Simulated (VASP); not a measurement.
Set up this calculation in VASP 6.6.1, as the native input.

- Task: single point
- Functional: PBE
- Potentials or basis: VASP PAW PBE potentials, release 64 (Co)
- Cutoff: 520 eV
- k mesh: 13 × 8 × 10
- Occupations: fermi-dirac, width 0.05 eV
- Spin: no spin polarisation
- Dipole correction: no
- Further INCAR settings: ALGO = Normal; EDIFF = 1e-07; NBANDS = 16; ISYM = 0

The structure of Co lies in POSCAR:

```
Co
1.0
    0.0000000000     -1.7945000000     -1.7945000000
   -3.5890000000     -1.7945000000     -1.7945000000
    0.0000000000      1.7945000000     -1.7945000000
Co
2
Direct
    0.0000000000      0.0000000000      0.0000000000
    0.0000000000      0.5000000000      0.5000000000
```

The input as run:

INCAR

```
SYSTEM = Co
ALGO = Normal
EDIFF = 1E-7
ENCUT = 520
GGA = PE
ISIF = 2
ISMEAR = -1
ISYM = 0
LASPH = .True.
LCHARG = .False.
LREAL = .False.
LWAVE = .False.
NBANDS = 16
NELM = 100
PREC = Accurate
SIGMA = 0.05
```

KPOINTS

```
k-points
0
Gamma
  13 8 10
  0 0 0
```

Potentials or basis: VASP PAW PBE potentials, release 64 (Co).

Run with:

```bash
$ cat potpaw_PBE.64/Co/POTCAR > POTCAR
$ mpirun -np 1 vasp_std > vasp.out
```

Results of the run:

The pressure is -22.4 GPa. The band gap on the k mesh is zero (band 9 reaches 9.64 eV, above the bottom of band 10 at 8.45 eV).

Caveat: the run has no spin polarisation.

Run time: 3.2 min on 1 thread of AMD EPYC 9R45 (Zen 5), on a shared host, peak memory 0.24 GiB.
